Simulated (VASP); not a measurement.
# HC24 in VASP: single point with PBE+D3(BJ)

Aim: the single point of HC24 with PBE+D3(BJ).

All numbers are computed with VASP 6.6.1; they aren't measurements. Logs are shortened: lines on timing, memory, paths and dates and some standing lists are left out, and cuts for length are marked.

**1. The cell of the first run**

The cell holds a slab with vacuum, 50 atoms: a = 7.392 Å, b = 17.071 Å, c = 22.000 Å, α = 90.00°, β = 90.00°, γ = 90.00°.

**2. Single point, PBE+D3(BJ)**

INCAR

```
PREC = Accurate ; ENCUT = 520
EDIFF = 1E-6 ; ISMEAR = 0
SIGMA = 0.05 ; LREAL = Auto
LASPH = T ; NELM = 120
ALGO = Normal ; ISIF = 2
LWAVE = F ; LCHARG = F
GGA = PE ; IVDW = 12
NBANDS = 128 ; GGA_COMPAT = F
NELMDL = -8 ; KPAR = 2
NCORE = 2
```

KPOINTS

```
regular mesh
0
Gamma
  4 2 1
```

POSCAR

```
HC24
1.0
    7.3920000000      0.0000000000      0.0000000000
    0.0000000000     17.0710927594      0.0000000000
    0.0000000000      0.0000000000     22.0000000000
C H
48 2
Direct
    0.0000000000      0.0000000000      0.4704545455
    0.1802745154      0.0464018672      0.4705650163
    0.1727273689      0.1295941569      0.4471879354
    0.0083845281      0.1691788262      0.4416353880
    0.0068543331      0.2521202698      0.4329329087
    0.1727344891      0.2938633694      0.4296481318
    0.1728723874      0.3773942346      0.4251719099
    0.0068407155      0.4188685929      0.4237239644
    0.0068904344      0.5024363651      0.4221221640
    0.1734105202      0.5441359398      0.4220477962
    0.1734609138      0.6277132005      0.4233729635
    0.0074285391      0.6691916184      0.4247051705
    0.0075634608      0.7527343848      0.4290595469
    0.1734480303      0.7944722954      0.4323524089
    0.1719272882      0.8773936228      0.4411626449
    0.0075744201      0.9169496013      0.4467939719
    0.3434666756      0.0013711333      0.4493606615
    0.5065962570      0.0438944335      0.4445578136
    0.5062614842      0.1276744859      0.4425593009
    0.3380727494      0.1696695253      0.4400652564
    0.3391365695      0.2523540191      0.4320598576
    0.5067271641      0.2937499384      0.4291033827
    0.5067343458      0.3771802582      0.4249266879
    0.3398971020      0.4190152187      0.4235726590
    0.3400914838      0.5023290189      0.4220843293
    0.5070886153      0.5441489367      0.4219881842
    0.5071657272      0.6278048734      0.4232307726
    0.3405448418      0.6697097141      0.4247086001
    0.3407157522      0.7528500348      0.4290663204
    0.5077425067      0.7944586505      0.4317210304
    0.5085870833      0.8779629867      0.4383296157
    0.3415306516      0.9200870136      0.4435110284
    0.6736886657      0.0026642969      0.4444696365
    0.8368194809      0.0451637113      0.4494217042
    0.8387712591      0.1264814363      0.4438594303
    0.6717111852      0.1686276106      0.4388009237
    0.6725541036      0.2521446678      0.4323027626
    0.8395878388      0.2937468826      0.4296375450
    0.8397589311      0.3768746107      0.4251629699
    0.6731361509      0.4187749198      0.4235799620
    0.6732131971      0.5024215718      0.4220621266
    0.8402083037      0.5442434813      0.4220056157
    0.8404013309      0.6275664803      0.4232154993
    0.6735637959      0.6694063025      0.4244633074
    0.6735644791      0.7528498496      0.4285196684
    0.8411584520      0.7942424122      0.4314666544
    0.8422182423      0.8769090840      0.4395750699
    0.6740447763      0.9189004610      0.4421846965
   -0.0317523865     -0.0096841672      0.5191345563
    0.2119581309      0.0557542111      0.5192868919
```

Potentials or basis: VASP PAW PBE potentials, release 64 (C, H).

On the command line:

```console
$ cat potpaw_PBE.64/C/POTCAR potpaw_PBE.64/H/POTCAR > POTCAR
$ mpirun -np 4 vasp_std > vasp.out
```

OUTCAR:

```text
PREC = Accurate
   ENCUT = 520
   EDIFF = 1E-6
   ISMEAR = 0
   LREAL = Auto
   LASPH = T
   NELM = 120
   ISIF = 2
   GGA = PE
   IVDW = 12
   NELMDL = -8
 IVDW          = 12

 ion  position               nearest neighbor table
   1  0.000  0.000  0.470-  49 1.11  34 1.50  16 1.51   2 1.55
   2  0.180  0.046  0.471-  50 1.11  17 1.50   3 1.51   1 1.55
   3  0.173  0.130  0.447-   4 1.40  20 1.41   2 1.51
   4  0.008  0.169  0.442-   3 1.40   5 1.43  35 1.45
   5  0.007  0.252  0.433-   6 1.42  38 1.43   4 1.43
   6  0.173  0.294  0.430-   5 1.42  21 1.42   7 1.43
   7  0.173  0.377  0.425-   8 1.42  24 1.42   6 1.43
   8  0.007  0.419  0.424-   7 1.42   9 1.43  39 1.43
[... 38 lines left out ...]
  47  0.842  0.877  0.440-  16 1.41  46 1.42  48 1.44
  48  0.674  0.919  0.442-  31 1.41  33 1.43  47 1.44
  49  0.968  0.990  0.519-   1 1.11
  50  0.212  0.056  0.519-   2 1.11

  LATTYP: Found a simple orthorhombic cell.
 ALAT       =     7.3920000000
 B/A-ratio  =     2.3094010768
 C/A-ratio  =     2.9761904762

  Lattice vectors:

 A1 = (   7.3920000000,   0.0000000000,   0.0000000000)
 A2 = (   0.0000000000,  17.0710927594,   0.0000000000)
 A3 = (   0.0000000000,   0.0000000000,  22.0000000000)

Analysis of symmetry for initial positions (statically):
=====================================================================
 Subroutine PRICEL returns:
 Original cell was already a primitive cell.

 Routine SETGRP: Setting up the symmetry group for a
 simple orthorhombic supercell.

 Subroutine GETGRP returns: Found  1 space group operations
 (whereof  1 operations were pure point group operations)
 out of a pool of  8 trial point group operations.

The static configuration has the point symmetry C_1 .

Analysis of symmetry for dynamics (positions and initial velocities):
=====================================================================
 Subroutine PRICEL returns:
 Original cell was already a primitive cell.

 Routine SETGRP: Setting up the symmetry group for a
 simple orthorhombic supercell.

 Subroutine GETGRP returns: Found  1 space group operations
 (whereof  1 operations were pure point group operations)
 out of a pool of  8 trial point group operations.

The dynamic configuration has the point symmetry C_1 .

 Subroutine INISYM returns: Found  1 space group operations
 (whereof  1 operations are pure point group operations),
 and found     1 'primitive' translations

----------------------------------------------------------------------------------------

                                     Primitive cell

  volume of cell :    2776.1694

  direct lattice vectors                    reciprocal lattice vectors
     7.392000000  0.000000000  0.000000000     0.135281385  0.000000000  0.000000000
     0.000000000 17.071092759  0.000000000     0.000000000  0.058578558  0.000000000
     0.000000000  0.000000000 22.000000000     0.000000000  0.000000000  0.045454545

  length of vectors
     7.392000000 17.071092759 22.000000000     0.135281385  0.058578558  0.045454545

  position of ions in fractional coordinates (direct lattice)
     0.000000000  0.000000000  0.470454545
     0.180274515  0.046401867  0.470565016
     0.172727369  0.129594157  0.447187935
     0.008384528  0.169178826  0.441635388
     0.006854333  0.252120270  0.432932909
     0.172734489  0.293863369  0.429648132
[... 42 lines left out ...]
     0.968247613  0.990315833  0.519134556
     0.211958131  0.055754211  0.519286892

  ion indices of the primitive-cell ions
   primitive index   ion index
                 1           1
                 2           2
                 3           3
                 4           4
                 5           5
                 6           6
[... 42 lines left out ...]
                49          49
                50          50

----------------------------------------------------------------------------------------

 KPOINTS: regular mesh

Automatic generation of k-mesh.
 Grid dimensions read from file:
 generate k-points for:    4    2    1

 Generating k-lattice:

  Cartesian coordinates                     Fractional coordinates (reciprocal lattice)
     0.033820346  0.000000000  0.000000000     0.250000000  0.000000000  0.000000000
     0.000000000  0.029289279  0.000000000     0.000000000  0.500000000  0.000000000
     0.000000000  0.000000000  0.045454545     0.000000000  0.000000000  1.000000000

  Length of vectors
     0.033820346  0.029289279  0.045454545

  Shift w.r.t. Gamma in fractional coordinates (k-lattice)
     0.000000000  0.000000000  0.000000000

 Subroutine IBZKPT returns following result:
 ===========================================

 Found      6 irreducible k-points:

 Following reciprocal coordinates:
            Coordinates               Weight
  0.000000  0.000000  0.000000      1.000000
  0.250000  0.000000  0.000000      2.000000
  0.500000  0.000000  0.000000      1.000000
  0.000000  0.500000  0.000000      1.000000
  0.250000  0.500000  0.000000      2.000000
  0.500000  0.500000  0.000000      1.000000
   k-points           NKPTS =      6   k-points in BZ     NKDIM =      6   number of bands    NBANDS=    128
   number of dos      NEDOS =    301   number of ions     NIONS =     50
   total plane-waves  NPLWV = ******
   dimension x,y,z NGX =    56 NGY =  128 NGZ =  168
   dimension x,y,z NGXF=   112 NGYF=  256 NGZF=  336
   ions per type =              48   2
   NGX,Y,Z   is equivalent  to a cutoff of  12.59, 12.47, 12.70 a.u.
   NGXF,Y,Z  is equivalent  to a cutoff of  25.19, 24.93, 25.39 a.u.
 SYSTEM =  unknown system
   PREC   = accura    normal or accurate (medium, high low for compatibility)
   ISTART =      0    job   : 0-new  1-cont  2-samecut
   ICHARG =      2    charge: 1-file 2-atom 10-const
   ISPIN  =      1    spin polarized calculation?
   LNONCOLLINEAR =      F non collinear calculations
   LSORBIT =      F    spin-orbit coupling
   LASPH  =      T    aspherical Exc in radial PAW
   ENCUT  =  520.0 eV  38.22 Ry    6.18 a.u.  13.74 31.74 40.91*2*pi/ulx,y,z
   NELM   =    120;   NELMIN=  2; NELMDL= -8     # of ELM steps
   EDIFF  = 0.1E-05   stopping-criterion for ELM
   LREAL  =      T    real-space projection
   EDIFFG = 0.1E-04   stopping-criterion for IOM
   NSW    =      0    number of steps for IOM
   IBRION =     -1    ionic relax: 0-MD 1-quasi-New 2-CG
   NFREE  =      0    steps in history (QN), initial steepest desc. (CG)
   ISIF   =      2    stress and relaxation
   ISYM   =      2    0-nonsym 1-usesym 2-fastsym
   POTIM  = 0.5000    time-step for ionic-motion
   TEBEG  =    0.0;   TEEND  =   0.0 temperature during run
   PSTRESS=    0.0 pullay stress
   NELECT =     194.0000    total number of electrons
   NUPDOWN=      -1.0000    fix difference up-down
   EMIN   =  10.00;   EMAX   =-10.00  energy-range for DOS
   EFERMI =   0.00;   METHOD = LEGACY
   ISMEAR =     0;   SIGMA  =   0.05  broadening in eV -4-tet -1-fermi 0-gaus
   EFERMI_NEDOS =   21; number of points for ismear=-14 and -15
   IALGO  =     38    algorithm
   IMIX   =      4    mixing-type and parameters
     AMIX     =   0.40;   BMIX     =  1.00
     AMIX_MAG =   1.60;   BMIX_MAG =  1.00
  volume/ion in A,a.u.               =      55.52       374.69
  Fermi-wavevector in a.u.,A,eV,Ry     =   0.674311  1.274263  6.186501  0.454695
  Thomas-Fermi vector in A             =   1.750991
   LORBIT       =      0    0 simple, 1 ext, 2 COOP (PROOUT), +10 PAW based schemes
   GGA     = PE    functional components
   LHFCALC =     F    Hartree Fock is set to
   AEXX    =    0.0000 exact exchange contribution
   IVDW    =    12    specifies the selected vdW correction
   LEPSILON=     F    determine dielectric tensor
   LRPA    =     F    only Hartree local field effects (RPA)
 non-spin polarized calculation
 Gauss-broadening in eV      SIGMA  =   0.05
  energy-cutoff  :      520.00
  volume of cell :     2776.17
 maximum number of plane-waves:     74800
 NGX is ok and might be reduce to    56

 number of electron     193.9999998 magnetization

 Free energy of the ion-electron system (eV)
  ---------------------------------------------------
  ext. energy  EPLUGINS =         0.00000000
  ---------------------------------------------------
  free energy    TOTEN  =      -447.84524802 eV

  energy without entropy =     -447.84072057  energy(sigma->0) =     -447.84298429

 E-fermi :  -2.7401     XC(G=0):  -2.0020

 val. band max:       -2.7733957177   @ k =   0.0000   0.0000   0.0000
 cond. band min:      -2.7068219733   @ k =   0.0000   0.0000   0.0000
 fundamental gap:      0.0665737444
 Fermi energy:        -2.7401088455

 k-point     1 :       0.0000    0.0000    0.0000
  band No.  band energies     occupation
      1     -22.2532      2.00000
      2     -21.8892      2.00000
      3     -21.8840      2.00000
      4     -20.8049      2.00000
      5     -20.7938      2.00000
      6     -20.3119      2.00000
[... 101 lines left out ...]
    108       0.8686      0.00000
    109       0.8957      0.00000

 k-point     2 :       0.2500    0.0000    0.0000
  band No.  band energies     occupation
      1     -22.1303      2.00000
      2     -21.7667      2.00000
      3     -21.7623      2.00000
      4     -21.1504      2.00000
      5     -20.7962      2.00000
      6     -20.7900      2.00000
[... 101 lines left out ...]
    108       0.7449      0.00000
    109       0.9186      0.00000

 k-point     3 :       0.5000    0.0000    0.0000
  band No.  band energies     occupation
      1     -21.7783      2.00000
      2     -21.7480      2.00000
      3     -21.4290      2.00000
      4     -21.3999      2.00000
      5     -21.3983      2.00000
      6     -21.3554      2.00000
[... 101 lines left out ...]
    108       0.4942      0.00000
    109       0.6358      0.00000

 k-point     4 :       0.0000    0.5000    0.0000
  band No.  band energies     occupation
      1     -22.1686      2.00000
      2     -22.1540      2.00000
      3     -21.4317      2.00000
      4     -21.4310      2.00000
      5     -20.2423      2.00000
      6     -20.2321      2.00000
[... 101 lines left out ...]
    108       0.5761      0.00000
    109       0.8719      0.00000

 k-point     5 :       0.2500    0.5000    0.0000
  band No.  band energies     occupation
      1     -22.0455      2.00000
      2     -22.0317      2.00000
      3     -21.3140      2.00000
      4     -21.3092      2.00000
      5     -21.0665      2.00000
      6     -21.0466      2.00000
[... 101 lines left out ...]
    108       0.6676      0.00000
    109       0.7501      0.00000

 k-point     6 :       0.5000    0.5000    0.0000
  band No.  band energies     occupation
      1     -21.7004      2.00000
      2     -21.6783      2.00000
      3     -21.6738      2.00000
      4     -21.6293      2.00000
      5     -20.9736      2.00000
      6     -20.9474      2.00000
[... 101 lines left out ...]
    108      -0.1262      0.00000
    109       0.8555      0.00000
 [bands above 109 left out]

------------------------ aborting loop because EDIFF is reached ----------------------------------------

 Edisp (eV)   -4.32642

 E8    (eV) :    -1.3457

  FORCE on cell =-STRESS in cart. coord.  units (eV):
  Direction    XX          YY          ZZ          XY          YZ          ZX
  --------------------------------------------------------------------------------------
  -------------------------------------------------------------------------------------
  Total       4.48237    -2.20502    -0.19817    -0.34990    -0.00852    -0.00113
  in kB       2.58686    -1.27256    -0.11437    -0.20193    -0.00492    -0.00065
  external pressure =        0.40 kB  Pullay stress =        0.00 kB

 VOLUME and BASIS-vectors are now :
 -----------------------------------------------------------------------------
  energy-cutoff  :      520.00
  volume of cell :     2776.17
      direct lattice vectors                 reciprocal lattice vectors
     7.392000000  0.000000000  0.000000000     0.135281385  0.000000000  0.000000000
     0.000000000 17.071092759  0.000000000     0.000000000  0.058578558  0.000000000
     0.000000000  0.000000000 22.000000000     0.000000000  0.000000000  0.045454545

 POSITION                                       TOTAL-FORCE (eV/Angst)
 -----------------------------------------------------------------------------------
      0.00000      0.00000     10.35000         0.013015      0.011019     -0.013201
      1.33259      0.79213     10.35243        -0.016396     -0.007666     -0.006713
      1.27680      2.21231      9.83813        -0.003544     -0.014139      0.002641
      0.06198      2.88807      9.71598        -0.010283     -0.003299      0.004234
      0.05067      4.30397      9.52452        -0.001765      0.006377     -0.004687
      1.27685      5.01657      9.45226        -0.003268     -0.003101      0.000895
[... 42 lines left out ...]
      7.15729     16.90577     11.42096        -0.005027     -0.004856      0.027554
      1.56679      0.95179     11.42431         0.007407      0.005854      0.027718
 -----------------------------------------------------------------------------------
    total drift:                               -0.047184      0.024338     -0.010746

  FREE ENERGIE OF THE ION-ELECTRON SYSTEM (eV)
  ---------------------------------------------------
  free  energy   TOTEN  =      -452.1716668680 eV

  energy  without entropy=     -452.1671394248  energy(sigma->0) =     -452.16940315
```

Wall time 34 min (4 MPI ranks of Oxide Virtual Turin-like, shared host); peak memory 1.6 GiB.

Results:

```
Free energy                : -452.1717 eV
Largest force              : 0.029 eV/Å
Band gap on the k mesh     : 0.07 eV
Dispersion energy per atom : -0.087 eV
```

Forces on the atoms (eV/Å):
```
C    0.013  0.011 -0.013
C   -0.016 -0.008 -0.007
C   -0.004 -0.014  0.003
C   -0.010 -0.003  0.004
C   -0.002  0.006 -0.005
C   -0.003 -0.003  0.001
C   -0.005  0.003 -0.003
C   -0.006 -0.003  0.003
C    0.003  0.006 -0.002
C    0.003 -0.007 -0.003
C    0.000  0.004  0.002
C   -0.001 -0.005  0.005
C   -0.003 -0.004  0.000
C   -0.002 -0.001 -0.002
C    0.009  0.005  0.002
C    0.003  0.010 -0.001
C   -0.010  0.008 -0.001
C    0.005 -0.002 -0.005
C   -0.009  0.006  0.003
C    0.001 -0.009 -0.009
C    0.003  0.007 -0.005
C    0.000 -0.002  0.003
C    0.000  0.009  0.000
C    0.003 -0.010  0.002
C    0.004  0.011 -0.006
C    0.001 -0.004 -0.002
C    0.000  0.001  0.001
C    0.003 -0.008  0.001
C    0.003  0.009  0.002
C    0.002 -0.009 -0.002
C   -0.003  0.006 -0.007
C    0.000 -0.016 -0.001
C   -0.010  0.004 -0.004
C    0.008 -0.010  0.001
C    0.004  0.013  0.002
C    0.005  0.003 -0.007
C    0.001  0.007 -0.002
C    0.003 -0.008 -0.001
C    0.000  0.011 -0.001
C   -0.001 -0.011 -0.001
C    0.000  0.009 -0.004
C    0.005 -0.013 -0.008
C    0.005  0.010  0.006
C   -0.008  0.000  0.004
C    0.003  0.002  0.000
C    0.000 -0.001 -0.001
C    0.006 -0.002 -0.006
C   -0.004 -0.009  0.007
H   -0.005 -0.005  0.028
H    0.007  0.006  0.028
```

Caveat: there is no dipole correction, which matters where the two faces differ.
